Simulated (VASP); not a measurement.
Here is a VASP 6.6.1 calculation.

INCAR

```
PREC = Accurate
ENCUT = 520
EDIFF = 1E-6
ISMEAR = 0
SIGMA = 0.04
LREAL = F
LASPH = T
NELM = 120
ALGO = Normal
ISIF = 2
LWAVE = F
LCHARG = F
LDIPOL = T
IDIPOL = 3
DIPOL = 0.5 0.5 0.646
GGA = PE
IVDW = 12
NBANDS = 26
GGA_COMPAT = F
NELMDL = -8
```

KPOINTS

```
regular mesh
0
Gamma
  6 6 1
```

The input POSCAR:

```
SiC
1.0
    0.0000000284      6.2509234097      0.0000000000
   -5.4134584841     -3.1254616803      0.0000000000
    0.0000000000      0.0000000000     21.1000000000
Si C
4 4
Direct
    0.1666666667      0.3333333333      0.6447898310
    0.1650476060      0.8317683877      0.6447636753
    0.6656021571      0.3328302844      0.6457243865
    0.6651155848      0.8333932218      0.6447876019
    0.3322648964      0.1650409242      0.6462075587
    0.3322856682      0.6661704181      0.6457614528
    0.8333967065      0.1672882089      0.6462313123
    0.8311540612      0.6661598711      0.6462084271
```

Potentials or basis: VASP PAW PBE potentials, release 64 (Si, C).

Launch:

```console
$ cat potpaw_PBE.64/Si/POTCAR potpaw_PBE.64/C/POTCAR > POTCAR
$ mpirun -np 1 vasp_std > vasp.out
```

What does it give for the dispersion energy per atom?

-0.120 eV.

Estimate the largest force.

0.207 eV/Å.

Predict the band gap on the k mesh.

2.46 eV.

Forces in eV/Å, atoms in the order of the input:
```
Si   0.120  0.019  0.165
Si  -0.044 -0.114  0.168
Si   0.001  0.000  0.030
Si  -0.077  0.094  0.165
C   -0.073 -0.057 -0.131
C    0.001 -0.001 -0.133
C    0.087 -0.035 -0.132
C   -0.014  0.092 -0.131
```

Run time: the PBE+D3(BJ) single point behind this (8 atoms in its input) took 14 min on one MPI rank of AMD EPYC 9755. The host was shared with other jobs.
